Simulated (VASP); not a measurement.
# B2SbP: single point with r2SCAN

Crystal: B2SbP.

```xyz
4
Lattice="1.7341 1.0012 5.6871 -1.7341 1.0012 5.6871 0.0000 -2.0023 5.6871" Properties=species:S:1:pos:R:3 pbc="T T T"
P     0.0000    0.0000    0.0379
Sb    0.0000    0.0000    8.5155
B     0.0000    0.0000   10.8026
B     0.0000    0.0000    1.9705
```

```yaml
Program: VASP 6.6.1
Task: single point
Functional: r2SCAN
Potentials_or_basis: VASP PAW PBE potentials, release 64 (P, Sb, B)
Cutoff: 550 eV
k_mesh: 6 × 6 × 6
Occupations: gaussian, width 0.01 eV
Spin: no spin polarisation
```

```json
{
  "Pressure": "0.2 GPa",
  "Largest force": "0.103 eV/Å",
  "Band gap on the k mesh": "0.58 eV (least direct gap 1.71 eV)"
}
```

Forces in eV/Å, atoms in the order of the input:
```
P    0.000  0.000  0.032
Sb   0.000  0.000  0.004
B    0.000  0.000  0.066
B    0.000  0.000 -0.103
```

Stress tensor (GPa, compression positive):
```
0.31 0.00 0.00
0.00 0.31 0.00
0.00 0.00 0.01
```

Levels at points of the mesh, in eV from the valence-band top:
| k point | band 5 | band 6 | band 7 | band 8 | band 9 | band 10 | band 11 | band 12 |
| --- | --- | --- | --- | --- | --- | --- | --- | --- |
| (0.00, 0.00, 0.00) | -2.77 | -0.81 | 0.00 | 0.00 | 1.71 | 2.64 | 2.64 | 3.02 |
| (0.50, 0.00, 0.00) | -5.64 | -4.97 | -4.35 | -2.90 | 1.21 | 2.71 | 5.04 | 5.61 |
| (0.50, 0.50, 0.00) | -4.77 | -4.76 | -2.25 | -1.99 | 0.58 | 1.08 | 2.49 | 4.08 |
| (0.50, 0.50, 0.50) | -2.59 | -2.59 | -0.70 | -0.70 | 1.58 | 3.49 | 3.49 | 3.84 |

Wall time 5.6 min on 1 thread of Intel(R) Xeon(R) Processor (Emerald Rapids), on a shared host, peak memory 0.37 GiB.

Caveat: semilocal functionals underestimate gaps, and a narrow one can read as zero; the PAW data sets were made with another functional, which shifts forces and pressure a little; spin-orbit coupling is left out, which moves the levels of the heavy elements. A k mesh can miss the band edges.
